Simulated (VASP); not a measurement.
A run of VASP 6.6.1 is set up as follows.

The input INCAR:

```
PREC     = Accurate       # precision mode
ENCUT    = 520            # plane-wave cutoff, eV
EDIFF    = 1E-8           # SCF threshold, eV
ISMEAR   = -1             # smearing method
SIGMA    = 0.01           # smearing width, eV
LREAL    = Auto         
LASPH    = T              # aspherical terms in the spheres
NELM     = 100            # most SCF steps
ALGO     = Normal         # electronic algorithm
ISIF     = 2              # what is computed and relaxed
LWAVE    = F              # write WAVECAR
LCHARG   = F              # write CHGCAR
GGA      = PE             # functional
LEFG     = T            
NELECT   = 202.0        
NBANDS   = 124            # bands
LUSENCCL = F
```

KPOINTS

```
regular mesh
0
Gamma
  3 3 2
```

The input POSCAR:

```
Mg11CuF24
1.0
    4.6439750000      4.7349530000      0.0000000000
   -4.6439750000      4.7349530000      0.0000000000
    0.0000000000      0.0000000000      9.2769900000
Cu Mg F
1 11 24
Direct
    0.5000000000      0.0000000000      0.1666666667
    0.5000000000      0.0000000000      0.5000000000
    0.5000000000      0.0000000000      0.8333333333
    0.0000000000      0.5000000000      0.1666666667
    0.0000000000      0.5000000000      0.5000000000
    0.0000000000      0.5000000000      0.8333333333
    0.0000000000      0.0000000000      0.0000000000
    0.0000000000      0.0000000000      0.3333333333
    0.0000000000      0.0000000000      0.6666666667
    0.5000000000      0.5000000000      0.0000000000
    0.5000000000      0.5000000000      0.3333333333
    0.5000000000      0.5000000000      0.6666666667
    0.4828240000      0.6969920000      0.1666666667
    0.4828240000      0.6969920000      0.5000000000
    0.4828240000      0.6969920000      0.8333333333
    0.9828240000      0.1969920000      0.1666666667
    0.9828240000      0.1969920000      0.5000000000
    0.9828240000      0.1969920000      0.8333333333
    0.5171760000      0.3030080000      0.1666666667
    0.5171760000      0.3030080000      0.5000000000
    0.5171760000      0.3030080000      0.8333333333
    0.0171760000      0.8030080000      0.1666666667
    0.0171760000      0.8030080000      0.5000000000
    0.0171760000      0.8030080000      0.8333333333
    0.3030080000      0.0171760000      0.0000000000
    0.3030080000      0.0171760000      0.3333333333
    0.3030080000      0.0171760000      0.6666666667
    0.8030080000      0.5171760000      0.0000000000
    0.8030080000      0.5171760000      0.3333333333
    0.8030080000      0.5171760000      0.6666666667
    0.6969920000      0.9828240000      0.0000000000
    0.6969920000      0.9828240000      0.3333333333
    0.6969920000      0.9828240000      0.6666666667
    0.1969920000      0.4828240000      0.0000000000
    0.1969920000      0.4828240000      0.3333333333
    0.1969920000      0.4828240000      0.6666666667
```

Potentials or basis: VASP PAW PBE potentials, release 64 (Cu, Mg, F).

The run is started by

```console
$ cat potpaw_PBE.64/Cu/POTCAR potpaw_PBE.64/Mg/POTCAR potpaw_PBE.64/F/POTCAR > POTCAR
$ mpirun -np 1 vasp_std > vasp.out
```

Question: Estimate the largest force.

Answer: 2.084 eV/Å.

Electric field gradients, principal values (V/Å²):
| atom | least | middle | greatest (by size) |
| --- | --- | --- | --- |
| 1 Cu | 4.653 | 17.909 | -22.562 |
| 2 Mg | 0.905 | 4.121 | -5.026 |
| 3 Mg | 0.905 | 4.122 | -5.027 |
| 4 Mg | -2.064 | -4.263 | 6.328 |
| 5 Mg | -0.982 | -4.770 | 5.752 |
| 6 Mg | -0.982 | -4.770 | 5.752 |
| 7 Mg | -2.787 | -4.720 | 7.507 |
| 8 Mg | -2.787 | -4.720 | 7.507 |
| 9 Mg | -0.649 | -4.846 | 5.495 |
| 10 Mg | 0.894 | 5.499 | -6.393 |
| 11 Mg | 0.894 | 5.499 | -6.393 |
| 12 Mg | 0.220 | 5.175 | -5.395 |
| 13 F | 19.024 | 34.382 | -53.406 |
| 14 F | 14.586 | 34.390 | -48.976 |
| 15 F | 14.592 | 34.387 | -48.979 |
| 16 F | 20.339 | 37.686 | -58.025 |
| 17 F | 15.895 | 36.225 | -52.121 |
| 18 F | 15.902 | 36.222 | -52.124 |
| 19 F | 19.024 | 34.382 | -53.406 |
| 20 F | 14.586 | 34.390 | -48.976 |
| 21 F | 14.592 | 34.387 | -48.979 |
| 22 F | 20.339 | 37.686 | -58.025 |
| 23 F | 15.895 | 36.225 | -52.121 |
| 24 F | 15.902 | 36.222 | -52.124 |
| 25 F | 17.571 | 35.242 | -52.812 |
| 26 F | 17.577 | 35.238 | -52.816 |
| 27 F | 11.666 | 36.699 | -48.365 |
| 28 F | 18.782 | 34.334 | -53.117 |
| 29 F | 18.788 | 34.331 | -53.120 |
| 30 F | 15.603 | 35.353 | -50.956 |
| 31 F | 17.571 | 35.242 | -52.812 |
| 32 F | 17.577 | 35.238 | -52.816 |
| 33 F | 11.666 | 36.699 | -48.365 |
| 34 F | 18.782 | 34.334 | -53.117 |
| 35 F | 18.788 | 34.331 | -53.120 |
| 36 F | 15.603 | 35.353 | -50.956 |

Caveat: the cell carries a net charge on a neutralising background, which shifts energy and pressure; without QUAD_EFG the Cq values of the log hold for a quadrupole moment of 1 mb, not for the nuclei.

The VASP run behind this (36 atoms in its input) took 6.1 min on one NVIDIA H100 GPU, with one MPI rank of Intel Xeon Platinum 8481C (Sapphire Rapids). The host and GPU were shared, so the time is rough.
